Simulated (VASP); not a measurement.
# SbO4: single point with PBE

SbO4:

```
Sb O
1.0
     4.11535    0.00000    0.00000
     0.00000    4.11535    0.00000
     0.00000    0.00000    3.82879
Sb O
1 4
Direct
  0.50000 0.50000 0.64588
  0.50000 0.00000 0.96493
  0.00000 0.50000 0.96493
  0.50000 0.00000 0.32685
  0.00000 0.50000 0.32685
```

The cell was generated, and may not be a known phase.

```
Program                : VASP 6.6.1
Task                   : single point
Functional             : PBE
Potentials or basis    : VASP PAW PBE potentials, release 64 (Sb, O)
Cutoff                 : 600 eV
k mesh                 : 4 × 4 × 4
Occupations            : gaussian, width 0.2 eV
Spin                   : no spin polarisation
Dipole correction      : no
Further INCAR settings : ALGO = Normal; EDIFF = 1e-06; NBANDS = 22
```

The pressure is -0.5 GPa. The largest force is 0.298 eV/Å. The band gap on the k mesh is zero (an odd number of electrons rules out a gap without spin polarisation).

Forces in eV/Å, atoms in the order of the input:
```
Sb   0.000  0.000  0.000
O    0.000  0.000 -0.298
O    0.000  0.000 -0.298
O    0.000  0.000  0.298
O    0.000  0.000  0.298
```

Stress tensor (GPa, compression positive):
```
-1.11  0.00  0.00
 0.00 -1.11  0.00
 0.00  0.00  0.78
```

Levels at points of the mesh, in eV from the Fermi level:
| k point | band 13 | band 14 | band 15 | band 16 | band 17 | band 18 |
| --- | --- | --- | --- | --- | --- | --- |
| (0.00, 0.00, 0.00) | -1.47 | 0.10 | 0.10 | 3.37 | 4.30 | 4.30 |
| (0.50, 0.00, 0.00) | -1.25 | -0.25 | -0.19 | 4.08 | 4.28 | 5.31 |
| (0.50, 0.50, 0.00) | -0.96 | -0.56 | 0.49 | 3.84 | 3.84 | 6.73 |
| (0.00, 0.00, 0.50) | -4.03 | -0.52 | -0.52 | 0.06 | 4.16 | 4.17 |
| (0.50, 0.00, 0.50) | -1.54 | -0.94 | 0.53 | 1.93 | 2.15 | 4.42 |
| (0.50, 0.50, 0.50) | -0.96 | 0.08 | 1.48 | 1.48 | 1.88 | 3.70 |

It took 24 s on 1 thread of Intel Xeon 8481C, with other jobs on the host, peak memory 0.2 GiB.

Caveat: the k points lie up to 0.41 Å⁻¹ apart, too coarse for converged energies and pressures of a metal; spin-orbit coupling is left out, which moves the levels of the heavy elements; an odd number of electrons without spin polarisation forces a metal; a magnetic or distorted state may lie lower.
